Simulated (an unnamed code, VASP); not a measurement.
One calculation of Os3Br, two programs

Contents of INCAR:

```
PREC = Accurate
ENCUT = 600
EDIFF = 1E-7
ISMEAR = 0
SIGMA = 0.1
LREAL = False
LASPH = True
NELM = 80
ALGO = Normal
ISIF = 3
LWAVE = False
LCHARG = False
GGA = PE
IBRION = 2
NSW = 100
EDIFFG = -0.01
```

Contents of KPOINTS:

```
Automatic mesh
0
Gamma
  12 12 12
```

POSCAR

```
Os3Br
1.0
    3.9521838559      0.0000000000      0.0000000000
    0.0000000000      3.9521838559      0.0000000000
    0.0000000000      0.0000000000      3.9521838559
Os Br
3 1
Direct
    0.0000000000      0.5000000000      0.5000000000
    0.5000000000      0.0000000000      0.5000000000
    0.5000000000      0.5000000000      0.0000000000
    0.0000000000      0.0000000000      0.0000000000
```

Input for the unnamed code:

```yaml
crystal:
  lattice:
    - [3.9521838559, 0.0, 0.0]
    - [0.0, 3.9521838559, 0.0]
    - [0.0, 0.0, 3.9521838559]
  atoms:
    - { symbol: Os, position: [0.0, 0.5, 0.5] }
    - { symbol: Os, position: [0.5, 0.0, 0.5] }
    - { symbol: Os, position: [0.5, 0.5, 0.0] }
    - { symbol: Br, position: [0.0, 0.0, 0.0] }
basis:
  ecutwfc: 420
kpoints:
  mp_grid: { grid: [12, 12, 12] }
hamiltonian:
  xc: pbe
scf:
  occupations: { method: gaussian, width: 0.1 }
output:
  forces: true
  stress: true
  eigenvalues: true
relax:
  adjacent_minimum: "off"
  f_tol: 0.01
  max_steps: 80
  cell: { stress_tol: 0.05 }
```

Alike in both runs: task relaxation of cell and atoms; functional PBE; k mesh 12 × 12 × 12; occupations gaussian, width 0.1 eV; no spin polarisation.

|  | VASP | unnamed code |
| --- | --- | --- |
| version | VASP 6.6.1 | unnamed code |
| potentials or method | VASP PAW PBE potentials, release 64 (Os, Br) | scalar-relativistic, plane waves, PAW |
| plane-wave cutoff (eV) | 600 | 420 |
| valence electrons in the cell | 31 | 55 |

|  | VASP | unnamed code | unnamed code less VASP |
| --- | --- | --- | --- |
| gap on the k mesh at the Fermi level, each at its own relaxed structure (eV) | none | none | - |
| relaxed volume (Å³/atom) | 15.46 | 15.44 | -0.021 |
| relaxed length of the cell vector where the two differ most in proportion (Å) | 3.954 | 3.953 | -0.0018 |

A gap of «none» marks a metal or a gap that the smearing closes. VASP's potentials hold 31 valence electrons a cell and the unnamed code's 55, so a difference there can come from the potentials and not from the codes.

Neither program's run includes spin-orbit coupling.

Time and hardware:

- unnamed code: 18 s of wall time on 1 thread of an Intel Xeon 6975P-C (Granite Rapids), started by `dft run input.yaml --threads 1 --pin off --max-ram 2560MiB --backend cpu --events-out ev --progress --plain --runs-dir out`.

Each run was timed once on a shared host, so it is rough. The unnamed code's time covers its whole relaxation, of 4 steps. The unnamed code was a development build. These times show the scale of the cost.
